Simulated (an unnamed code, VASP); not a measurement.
# HfS2: VASP beside the unnamed code

The input POSCAR:

```
HfS2
1.0
    3.7755077968      0.0000000000      0.0000000000
   -1.8877538984      3.2696856642      0.0000000000
    0.0000000000      0.0000000000      5.7607909876
Hf S
1 2
Direct
    0.0000000000      0.0000000000      0.0000000000
    0.3333333333      0.6666666667      0.2379776162
    0.6666666667      0.3333333333      0.7620223838
```

Contents of INCAR.step1:

```
SYSTEM = HfS2
ALGO = Normal
EDIFF = 1E-5
ENCUT = 400
GGA = PE
GGA_COMPAT = .FALSE.
ISIF = 2
ISMEAR = 0
LASPH = .TRUE.
LREAL = .FALSE.
LWAVE = .TRUE.
NBANDS = 18
NELM = 120
PREC = Accurate
SIGMA = 0.01
```

Contents of INCAR.step2:

```
SYSTEM = HfS2
ALGO = Normal
EDIFF = 1E-6
ENCUT = 400
GGA = PE
GGA_COMPAT = .FALSE.
HFSCREEN = 0.2079
ISIF = 2
ISMEAR = 0
ISTART = 1
LASPH = .TRUE.
LCHARG = .TRUE.
LELF = .TRUE.
LHFCALC = .TRUE.
LREAL = .FALSE.
LVHAR = .TRUE.
LWAVE = .FALSE.
NBANDS = 18
NELM = 120
PREC = Accurate
PRECFOCK = Normal
SIGMA = 0.01
```

KPOINTS

```
k-points
0
G
  6 6 4
  0 0 0
```

Input for the unnamed code:

```yaml
crystal:
  lattice:
    - [3.7755077968, 0.0, 0.0]
    - [-1.8877538984, 3.2696856642, 0.0]
    - [0.0, 0.0, 5.7607909876]
  atoms:
    - { symbol: Hf, position: [0.0, 0.0, 0.0] }
    - { symbol: S, position: [0.3333333333, 0.6666666667, 0.2379776162] }
    - { symbol: S, position: [0.6666666667, 0.3333333333, 0.7620223838] }
kpoints:
  mp_grid: { grid: [6, 6, 4] }
  band_path:
    path:
      - [0.0, 0.0, 0.0]
      - [0.5, 0.0, 0.0]
      - [0.3333333333, 0.3333333333, 0.0]
      - [0.0, 0.0, 0.5]
      - [0.5, 0.0, 0.5]
      - [0.3333333333, 0.3333333333, 0.5]
      - [0.0, 0.25, 0.25]
      - [-0.052083, 0.026042, 0.0]
      - [0.0, 0.5, 0.5]
    npoints: 1
hamiltonian:
  xc: hse06
scf:
  occupations: { method: fixed }
  n_extra_bands: 4
output:
  forces: true
  stress: true
  eigenvalues: true
```

Change from the starting cell: epitaxial_xy strain +4.0%.

Alike in both runs: task single point; functional HSE06; k mesh 6 × 6 × 4; no spin polarisation.

```csv
,VASP,unnamed code
version,VASP 6.6.1,unnamed code
potentials or method,"VASP PAW PBE potentials, release 64 (Hf_pv, S)","plane waves, PAW"
plane-wave cutoff (eV),400,420
occupations,"gaussian, width 0.01 eV",fixed
valence electrons in the cell,22,38
```

|  | VASP | unnamed code | unnamed code less VASP |
| --- | --- | --- | --- |
| gap on the k mesh at the Fermi level (eV) | 2.02 | 2.05 | +0.033 |
| pressure (GPa) | -4.1 | -2.9 | +1.20 |
| traceless stress, the component that is largest in VASP (GPa) | 4.54 | 4.22 | -0.321 |
| rms of the force components (eV/Å) | 0.091 | 0.031 | -0.0600 |

Atom by atom the forces differ by 0.060 eV/Å (rms over components). VASP's potentials hold 22 valence electrons a cell and the unnamed code's 38, so a difference there can come from the potentials and not from the codes. The unnamed code's warnings: stress exchange threshold loose, stress scf threshold loose.

Neither program's run includes spin-orbit coupling.

Run times:

|  | VASP | unnamed code |
| --- | --- | --- |
| wall time | not given | 32 s |
| run on | 1 core | 2 threads |
| processor | Intel Xeon Platinum 8259CL (Skylake/Cascade Lake) | AMD EPYC 7R13 (Zen 3) |
| GPUs | none | 1 NVIDIA H100 GPU |
| launch command | `mpirun -np 1 vasp_std > vasp.out` | not recorded |

Each time is that of a single run on a shared host, so it is rough. A time includes anything else that the run computed. The unnamed code was a development build. These times show the scale of the cost.
